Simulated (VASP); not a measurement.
Set up this calculation in VASP 6.6.1, as the native input.

```
Task                   : single point
Functional             : PBE
Potentials or basis    : VASP PAW PBE potentials, release 64 (Hf_pv, Y_sv, O)
Cutoff                 : 520 eV
k mesh                 : 1 × 1 × 1
Occupations            : fermi-dirac, width 0.01 eV
Spin                   : collinear spin
Starting moments       : [0.0, 0.05, 0.0, 0.0, 0.06, 0.0, 0.0, 0.03, 0.02, 0.0, 0.01, 0.01, 0.0, 0.0, 0.02, 0.01, 0.0, 0.0, 0.0, 0.01, 0.0, 0.0, 0.01] μB
Fixed moment           : 1 μB
Dipole correction      : no
Further INCAR settings : ALGO = Normal; EDIFF = 1e-06; NBANDS = 106
```

The structure of YHf7O15 (a cell with a defect) lies in POSCAR:

```
YHf7O15
1.0
   -0.8929106200      5.2124939800      5.2775973300
    4.2687115500      0.0000000000      5.2725637200
    5.1616221700      5.2124939800     -0.0050336100
Hf Y O
7 1 15
Direct
    0.4425420901      0.2647818449      0.0115269233
    0.9481439054      0.7747417897      0.5157779594
    0.0068872564      0.7791030767      0.9534239220
    0.5122262465      0.2795399435      0.4408902396
    0.0671551975      0.2283807868      0.4854568800
    0.5543354918      0.7338991420      0.9876886347
    0.9840877620      0.2256626922      0.0568408939
    0.4828911719      0.7200581410      0.5551665646
    0.1246038622      0.8517110131      0.6148764296
    0.6421673380      0.3322507717      0.1020235781
    0.1034116896      0.4175512905      0.1346251092
    0.6216726617      0.9058404225      0.6304751232
    0.3593849995      0.6523282981      0.9076530131
    0.8687598515      0.1624976225      0.3955330410
    0.3869404003      0.1028060979      0.3588597854
    0.8954626943      0.5829705717      0.8605978671
    0.2957447674      0.0188165587      0.0633791073
    0.0429000167      0.1351698415      0.7980261088
    0.5700847302      0.6005918209      0.2913032451
    0.1908207516      0.4784331180      0.4543290784
    0.6981737753      0.9723699824      0.9492814096
    0.4470819138      0.3613963512      0.7036229749
    0.9416223666      0.8766321029      0.2074838817
```

The input as run:

INCAR

```
PREC = Accurate
ENCUT = 520
EDIFF = 1E-6
ISMEAR = -1
SIGMA = 0.01
LREAL = False
LASPH = True
NELM = 200
ALGO = Normal
ISIF = 2
LWAVE = False
LCHARG = False
ISPIN = 2
MAGMOM = 0 0.05 0 0 0.06 0 0 0.03 0.02 0 0.01 0.01 0 0 0.02 0.01 0 0 0 0.01 0 0 0.01
LORBIT = 11
NUPDOWN = 1.0
LMAXMIX = 4
GGA = PE
NBANDS = 106
GGA_COMPAT = False
```

KPOINTS

```
Automatic mesh
0
Gamma
  1 1 1
```

Potentials or basis: VASP PAW PBE potentials, release 64 (Hf_pv, Y_sv, O).

Launch:

```sh
$ cat potpaw_PBE.64/Hf_pv/POTCAR potpaw_PBE.64/Y_sv/POTCAR potpaw_PBE.64/O/POTCAR > POTCAR
$ mpirun -np 1 vasp_gam > vasp.out
```

It gave:

```yaml
Pressure: -1.1 GPa
Largest_force: 0.166 eV/Å
Net_moment: 1.00 μB per cell
Site_moments: Hf +0.01, +0.12, +0.17, +0.00 (each value once); Y +0.10; O +0.01, +0.00, -0.00, +0.02 (each value once) μB
Valence_electrons_inside_the_program's_atomic_spheres: Hf 8.36, 8.42, 8.32, 8.33, 8.34 (each value once); Y 9.94; O 5.12, 5.09, 5.11, 5.08, 5.10 (each value once)
```

Caveat: the k points lie up to 1.11 Å⁻¹ apart, too coarse for converged energies, forces and pressures; the total moment is fixed, so each spin has its own Fermi level and the state may be an excited one.

Wall time 2.5 min on 1 thread of Intel(R) Xeon(R) Processor (Emerald Rapids), on a shared host, peak memory 0.52 GiB.
